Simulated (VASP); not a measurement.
# Bi2Te3 (R-3m) in VASP: notebook

Aim: see how the results for Bi2Te3 move with the level of theory and the settings. Levels: LDA, PBE, PBE+D4, revPBE+D3(BJ). Tasks: single point.

Program: VASP 6.6.1. These are calculated values, not measurements. Logs are shortened: lines on timing, memory, paths and dates and some standing lists are left out, and cuts for length are marked.

**Measured values to compare with.**

“Vacancy and Antisite-Induced Ferromagnetism in Liquid-Phase Exfoliated Bi2Te3”, 2024, arxiv:2412.10539 quotes, for a bulk crystal of Bi2Te3: band gap 0.17 eV.

How close the calculation comes is told below.

**1. The cell of the first run**

Symmetry: R-3m, No. 166, trigonal system. Conventional cell: a = 4.354 Å, b = 4.354 Å, c = 29.869 Å, α = 90.00°, β = 90.00°, γ = 120.00°. Bi (site symmetry 3m) has 6 Te at 3.04 to 3.21 Å within 4.0 Å. Within 4.0 Å of Te (site symmetry 3m) lie 3 Bi at 3.04 Å and 3 Te at 3.57 Å. Within 4.5 Å of Te (site symmetry -3m) lie 6 Bi at 3.21 Å and 12 Te at 4.35 to 4.48 Å.

**2. Single point, LDA**

The input, INCAR:

```
SYSTEM = Bi2Te3
PREC = Accurate ; ENCUT = 520
EDIFF = 1E-6 ; ISMEAR = -1
SIGMA = 0.05 ; LREAL = .False.
LASPH = .True. ; NELM = 100
ALGO = Normal ; ISIF = 2
LWAVE = .False. ; LCHARG = .True.
LELF = .True. ; LVHAR = .True.
NBANDS = 32
```

The input, KPOINTS:

```
Automatic mesh
0
Gamma
  7 7 7
  0 0 0
```

The input, POSCAR:

```
Bi2Te3
1.0
    2.1769968414      1.2568897124      9.9564322339
   -2.1769968414      1.2568897124      9.9564322339
    0.0000000000     -2.5137794248      9.9564322339
Bi Te
2 3
Direct
    0.5997747085      0.5997747085      0.5997747085
    0.4002252915      0.4002252915      0.4002252915
    0.7910166439      0.7910166439      0.7910166439
    0.2089833561      0.2089833561      0.2089833561
    0.0000000000      0.0000000000      0.0000000000
```

Potentials or basis: VASP PAW LDA potentials, release 64 (Bi_d, Te).

Run with:

```
> cat potpaw_LDA.64/Bi_d/POTCAR potpaw_LDA.64/Te/POTCAR > POTCAR
> mpirun -np 1 vasp_std > vasp.out
```

OUTCAR:

```text
SYSTEM = Bi2Te3
   PREC = Accurate
   ENCUT = 520
   EDIFF = 1E-6
   ISMEAR = -1
   LREAL = .False.
   LASPH = .True.
   NELM = 100
   ISIF = 2

 ion  position               nearest neighbor table
   1  0.600  0.600  0.600-   4 3.04   4 3.04   4 3.04   5 3.21   5 3.21   5 3.21
   2  0.400  0.400  0.400-   3 3.04   3 3.04   3 3.04   5 3.21   5 3.21   5 3.21
   3  0.791  0.791  0.791-   2 3.04   2 3.04   2 3.04   4 3.57   4 3.57   4 3.57
   4  0.209  0.209  0.209-   1 3.04   1 3.04   1 3.04   3 3.57   3 3.57   3 3.57
   5  0.000  0.000  0.000-   1 3.21   2 3.21   1 3.21   1 3.21   2 3.21   2 3.21

  LATTYP: Found a trigonal (rhomboedric) cell.
 ALAT       =    10.2688670176
 COS(alpha) =     0.9101122450

  Lattice vectors:

 A1 = (   2.1769968414,   1.2568897124,   9.9564322339)
 A2 = (  -2.1769968414,   1.2568897124,   9.9564322339)
 A3 = (   0.0000000000,  -2.5137794248,   9.9564322339)

Analysis of symmetry for initial positions (statically):
=====================================================================
 Subroutine PRICEL returns:
 Original cell was already a primitive cell.

 Routine SETGRP: Setting up the symmetry group for a
 trigonal (rhombohedral) supercell.

 Subroutine GETGRP returns: Found 12 space group operations
 (whereof 12 operations were pure point group operations)
 out of a pool of 12 trial point group operations.

The static configuration has the point symmetry D_3d.

Analysis of symmetry for dynamics (positions and initial velocities):
=====================================================================
 Subroutine PRICEL returns:
 Original cell was already a primitive cell.

 Routine SETGRP: Setting up the symmetry group for a
 trigonal (rhombohedral) supercell.

 Subroutine GETGRP returns: Found 12 space group operations
 (whereof 12 operations were pure point group operations)
 out of a pool of 12 trial point group operations.

The dynamic configuration has the point symmetry D_3d.

 Subroutine INISYM returns: Found 12 space group operations
 (whereof 12 operations are pure point group operations),
 and found     1 'primitive' translations

----------------------------------------------------------------------------------------

                                     Primitive cell

[... 94 lines left out ...]
   ENCUT  =  520.0 eV  38.22 Ry    6.18 a.u.  19.09 19.09 19.09*2*pi/ulx,y,z
   NELM   =    100;   NELMIN=  2; NELMDL= -5     # of ELM steps
   EDIFF  = 0.1E-05   stopping-criterion for ELM
   LREAL  =      F    real-space projection
   EDIFFG = 0.1E-04   stopping-criterion for IOM
   NSW    =      0    number of steps for IOM
   IBRION =     -1    ionic relax: 0-MD 1-quasi-New 2-CG
   NFREE  =      0    steps in history (QN), initial steepest desc. (CG)
   ISIF   =      2    stress and relaxation
   ISYM   =      2    0-nonsym 1-usesym 2-fastsym
   POTIM  = 0.5000    time-step for ionic-motion
   TEBEG  =    0.0;   TEEND  =   0.0 temperature during run
   PSTRESS=    0.0 pullay stress
   NELECT =      48.0000    total number of electrons
   NUPDOWN=      -1.0000    fix difference up-down
   EMIN   =  10.00;   EMAX   =-10.00  energy-range for DOS
   EFERMI =   0.00;   METHOD = LEGACY
   ISMEAR =    -1;   SIGMA  =   0.05  broadening in eV -4-tet -1-fermi 0-gaus
   EFERMI_NEDOS =   21; number of points for ismear=-14 and -15
   IALGO  =     38    algorithm
   IMIX   =      4    mixing-type and parameters
     AMIX     =   0.40;   BMIX     =  1.00
     AMIX_MAG =   1.60;   BMIX_MAG =  1.00
  volume/ion in A,a.u.               =      32.69       220.62
  Fermi-wavevector in a.u.,A,eV,Ry     =   1.088141  2.056289 16.109996  1.184051
  Thomas-Fermi vector in A             =   2.224316
   LORBIT       =      0    0 simple, 1 ext, 2 COOP (PROOUT), +10 PAW based schemes
   GGA     = CA    functional components
   LHFCALC =     F    Hartree Fock is set to
   AEXX    =    0.0000 exact exchange contribution
   IVDW    =     0    specifies the selected vdW correction
   LEPSILON=     F    determine dielectric tensor
   LRPA    =     F    only Hartree local field effects (RPA)
 non-spin polarized calculation
  energy-cutoff  :      520.00
  volume of cell :      163.46
 maximum number of plane-waves:      4422
 NGX is ok and might be reduce to    80

 number of electron      48.0000002 magnetization

 Free energy of the ion-electron system (eV)
  ---------------------------------------------------
  ext. energy  EPLUGINS =         0.00000000
  ---------------------------------------------------
  free energy    TOTEN  =       -21.60628323 eV

  energy without entropy =      -21.60589284  energy(sigma->0) =      -21.60608804

 E-fermi :   6.5742     XC(G=0):  -9.7364

 val. band max:        6.5022251887   @ k =   0.0000   0.0000   0.0000
 cond. band min:       6.6405243800   @ k =   0.0000   0.0000   0.0000
 fundamental gap:      0.1382991913
 Fermi energy:         6.5742089665

 k-point     1 :       0.0000    0.0000    0.0000
  band No.  band energies     occupation
      1     -16.6844      2.00000
      2     -16.6844      2.00000
      3     -16.6825      2.00000
      4     -16.6825      2.00000
      5     -16.6690      2.00000
      6     -16.6675      2.00000
[... 829 lines left out ...]
     31      10.7606      0.00000
     32      10.8118      0.00000

 [... further k-points ...]

------------------------ aborting loop because EDIFF is reached ----------------------------------------

  FORCE on cell =-STRESS in cart. coord.  units (eV):
  Direction    XX          YY          ZZ          XY          YZ          ZX
  --------------------------------------------------------------------------------------
  -------------------------------------------------------------------------------------
  Total        0.1056908      0.1056908      0.1189057      0.0000000      0.0000000      0.0000000
  in kB        1.0359477      1.0359477      1.1654759      0.0000000      0.0000000      0.0000000
  external PRESSURE =       1.0791238 kB  Pullay stress =       0.0000000 kB

 VOLUME and BASIS-vectors are now :
 -----------------------------------------------------------------------------
  energy-cutoff  :      520.00
  volume of cell :      163.46
      direct lattice vectors                 reciprocal lattice vectors
     2.176996841  1.256889712  9.956432234     0.229674196  0.132602459  0.033479195
    -2.176996841  1.256889712  9.956432234    -0.229674196  0.132602459  0.033479195
     0.000000000 -2.513779425  9.956432234     0.000000000 -0.265204918  0.033479195

 POSITION                                       TOTAL-FORCE (eV/Angst)
 -----------------------------------------------------------------------------------
      0.00000      0.00000     17.91485         0.000000     -0.000000      0.014769
      0.00000      0.00000     11.95445         0.000000      0.000000     -0.014769
      0.00000      0.00000     23.62711         0.000000     -0.000000      0.036479
      0.00000      0.00000      6.24219         0.000000     -0.000000     -0.036479
      0.00000      0.00000      0.00000         0.000000     -0.000000      0.000000
 -----------------------------------------------------------------------------------
    total drift:                                0.000000      0.000000     -0.000000

  FREE ENERGIE OF THE ION-ELECTRON SYSTEM (eV)
  ---------------------------------------------------
  free  energy   TOTEN  =       -21.6062832311 eV

  energy  without entropy=      -21.6058928402  energy(sigma->0) =      -21.60608804
```

Run time: 10 min. Hardware: 1 thread of Intel Xeon 6975P-C (Granite Rapids), shared host; peak memory 0.76 GiB.

What came out:

| Item | Value |
| --- | --- |
| Free energy | -21.6063 eV |
| Pressure | 0.1 GPa |
| Largest force | 0.036 eV/Å |
| Band gap on the k mesh | 0.14 eV |

Forces in eV/Å, atoms in the order of the input:
```
Bi   0.000  0.000  0.015
Bi   0.000  0.000 -0.015
Te   0.000  0.000  0.036
Te   0.000  0.000 -0.036
Te   0.000  0.000  0.000
```

Caveat: spin-orbit coupling is left out, which moves the levels of the heavy elements.

**3. Single point, PBE**

This run uses another cell than the first one, of 33.19 Å³/atom.

The input, INCAR:

```
SYSTEM = Bi2Te3
ALGO     = Normal         ! electronic algorithm
EDIFF    = 1E-6           ! SCF threshold, eV
ENCUT    = 520            ! plane-wave cutoff, eV
GGA      = PE             ! functional
ISIF     = 2              ! what is computed and relaxed
ISMEAR   = -1             ! smearing method
LASPH    = .True.         ! aspherical terms in the spheres
LCHARG   = .False.        ! write CHGCAR
LREAL    = .False.        ! projectors in reciprocal space
LWAVE    = .False.        ! write WAVECAR
NBANDS   = 32             ! bands
NELM     = 60             ! most SCF steps
PREC     = Accurate       ! precision mode
SIGMA    = 0.05           ! smearing width, eV
```

The input, KPOINTS:

```
k-points
0
Gamma
  7 7 7
  0 0 0
```

The input, POSCAR:

```
Bi2Te3
1.0
    2.1782814357      1.2576313732     10.0974386602
   -2.1782814357      1.2576313732     10.0974386602
    0.0000000000     -2.5152627466     10.0974386602
Bi Te
2 3
Direct
    0.6000000000      0.6000000000      0.6000000000
    0.4000000000      0.4000000000      0.4000000000
    0.7905000000      0.7905000000      0.7905000000
    0.2095000000      0.2095000000      0.2095000000
    0.0000000000      0.0000000000      0.0000000000
```

Potentials or basis: VASP PAW PBE potentials, release 64 (Bi_d, Te).

Run with:

```
> cat potpaw_PBE.64/Bi_d/POTCAR potpaw_PBE.64/Te/POTCAR > POTCAR
> mpirun -np 1 vasp_std > vasp.out
```

OUTCAR:

```text
SYSTEM = Bi2Te3
   EDIFF = 1E-6
   ENCUT = 520
   GGA = PE
   ISIF = 2
   ISMEAR = -1
   LASPH = .True.
   LREAL = .False.
   NELM = 60
   PREC = Accurate

 ion  position               nearest neighbor table
   1  0.600  0.600  0.600-   4 3.05   4 3.05   4 3.05   5 3.23   5 3.23   5 3.23
   2  0.400  0.400  0.400-   3 3.05   3 3.05   3 3.05   5 3.23   5 3.23   5 3.23
   3  0.791  0.791  0.791-   2 3.05   2 3.05   2 3.05   4 3.61   4 3.61   4 3.61
   4  0.209  0.209  0.209-   1 3.05   1 3.05   1 3.05   3 3.61   3 3.61   3 3.61
   5  0.000  0.000  0.000-   1 3.23   2 3.23   1 3.23   1 3.23   2 3.23   2 3.23

  LATTYP: Found a trigonal (rhomboedric) cell.
 ALAT       =    10.4059989516
 COS(alpha) =     0.9123624111

  Lattice vectors:

 A1 = (   2.1782814357,   1.2576313732,  10.0974386602)
 A2 = (  -2.1782814357,   1.2576313732,  10.0974386602)
 A3 = (   0.0000000000,  -2.5152627466,  10.0974386602)

Analysis of symmetry for initial positions (statically):
=====================================================================
 Subroutine PRICEL returns:
 Original cell was already a primitive cell.

[... 177 lines left out ...]
 val. band max:        6.5008637009   @ k =   0.0000   0.0000   0.0000
 cond. band min:       6.7682823081   @ k =   0.0000   0.0000   0.0000
 fundamental gap:      0.2674186073
 Fermi energy:         6.6363515717

 k-point     1 :       0.0000    0.0000    0.0000
  band No.  band energies     occupation
      1     -16.7581      2.00000
      2     -16.7581      2.00000
      3     -16.7565      2.00000
      4     -16.7565      2.00000
      5     -16.7483      2.00000
      6     -16.7468      2.00000
[... 829 lines left out ...]
     31      10.8509      0.00000
     32      10.9052      0.00000

 [... further k-points ...]

------------------------ aborting loop because EDIFF is reached ----------------------------------------

  FORCE on cell =-STRESS in cart. coord.  units (eV):
  Direction    XX          YY          ZZ          XY          YZ          ZX
  --------------------------------------------------------------------------------------
  -------------------------------------------------------------------------------------
  Total        3.1992442      3.1992442      3.0699650      0.0000000     -0.0000000      0.0000000
  in kB       30.8836158     30.8836158     29.6356307      0.0000000     -0.0000000      0.0000000
  external PRESSURE =      30.4676208 kB  Pullay stress =       0.0000000 kB

 VOLUME and BASIS-vectors are now :
 -----------------------------------------------------------------------------
  energy-cutoff  :      520.00
  volume of cell :      165.97
      direct lattice vectors                 reciprocal lattice vectors
     2.178281436  1.257631373 10.097438660     0.229538751  0.132524260  0.033011672
    -2.178281436  1.257631373 10.097438660    -0.229538751  0.132524260  0.033011672
     0.000000000 -2.515262747 10.097438660     0.000000000 -0.265048519  0.033011672

 POSITION                                       TOTAL-FORCE (eV/Angst)
 -----------------------------------------------------------------------------------
      0.00000     -0.00000     18.17539         0.000000     -0.000000      0.025807
      0.00000     -0.00000     12.11693         0.000000      0.000000     -0.025807
      0.00000     -0.00000     23.94608         0.000000     -0.000000      0.100458
      0.00000     -0.00000      6.34624         0.000000      0.000000     -0.100458
      0.00000      0.00000      0.00000         0.000000      0.000000     -0.000000
 -----------------------------------------------------------------------------------
    total drift:                               -0.000000     -0.000000     -0.000000

  FREE ENERGIE OF THE ION-ELECTRON SYSTEM (eV)
  ---------------------------------------------------
  free  energy   TOTEN  =       -18.2831543428 eV

  energy  without entropy=      -18.2829625944  energy(sigma->0) =      -18.28305847
```

It took 10 min on 1 thread of Intel Xeon 6975P-C (Granite Rapids), shared host; peak memory 0.99 GiB.

What came out:

```
Free energy            : -18.2832 eV
Pressure               : 3.0 GPa
Largest force          : 0.100 eV/Å
Band gap on the k mesh : 0.27 eV
```

Forces on the atoms (eV/Å):
```
Bi   0.000  0.000  0.026
Bi   0.000  0.000 -0.026
Te   0.000  0.000  0.100
Te   0.000  0.000 -0.100
Te   0.000  0.000  0.000
```

Stress tensor (GPa, compression positive):
```
3.09 0.00 0.00
0.00 3.09 0.00
0.00 0.00 2.96
```

Levels at points of the mesh, in eV from the valence-band top:
| k point | band 20 | band 21 | band 22 | band 23 | band 24 | band 25 | band 26 | band 27 | band 28 | band 29 |
| --- | --- | --- | --- | --- | --- | --- | --- | --- | --- | --- |
| (0.00, 0.00, 0.00) | -1.78 | -1.78 | -0.93 | -0.93 | 0.00 | 0.27 | 0.61 | 0.61 | 1.94 | 2.11 |

Caveat: the cell stands under pressure; spin-orbit coupling is left out, which moves the levels of the heavy elements. A k mesh can miss the band edges.

**4. Single point, PBE+D4**

This run uses another cell than the first one, of 31.84 Å³/atom.

The input, INCAR:

```
  ALGO = Normal
  EDIFF = 1E-6
  ENCUT = 520
  GGA = PE
  ISIF = 2
  ISMEAR = -1
  IVDW = 13
  LASPH = True
  LCHARG = False
  LREAL = False
  LWAVE = False
  NBANDS = 32
  NELM = 80
  PREC = Accurate
  SIGMA = 0.05
```

The input, KPOINTS:

```
k-points
0
Gamma
  7 7 7
```

Changes to POSCAR since step 3:

```diff
@@ -2,5 +2,5 @@
 1.0
-    2.1782814357      1.2576313732     10.0974386602
-   -2.1782814357      1.2576313732     10.0974386602
-    0.0000000000     -2.5152627466     10.0974386602
+    2.1482323364      1.2402825177      9.9581458525
+   -2.1482323364      1.2402825177      9.9581458525
+    0.0000000000     -2.4805650355      9.9581458525
 Bi Te
```

Run with:

```
> cat potpaw_PBE.64/Bi_d/POTCAR potpaw_PBE.64/Te/POTCAR > POTCAR
> mpirun -np 1 vasp_std > vasp.out
```

It took 18 min on 1 thread of AMD EPYC 7R13 (Zen 3), shared host; peak memory 0.96 GiB.

The run converged. Its results:

| Item | Value |
| --- | --- |
| Free energy | -20.7042 eV |
| Pressure | 3.3 GPa |
| Largest force | 0.379 eV/Å |
| Band gap on the k mesh | 0.24 eV |
| Dispersion energy per atom | -0.522 eV |

Forces on the atoms (eV/Å):
```
Bi   0.000  0.000  0.143
Bi   0.000  0.000 -0.143
Te   0.000  0.000  0.379
Te   0.000  0.000 -0.379
Te   0.000  0.000  0.000
```

Levels at points of the mesh, in eV from the valence-band top:
```csv
k point,band 21,band 22,band 23,band 24,band 25,band 26,band 27,band 28
"(0.00, 0.00, 0.00)",-1.93,-1.04,-1.04,0.00,0.24,0.52,0.52,1.90
```

Caveat: the cell stands under pressure; spin-orbit coupling is left out, which moves the levels of the heavy elements.

(Continued in part 2 of 2.)
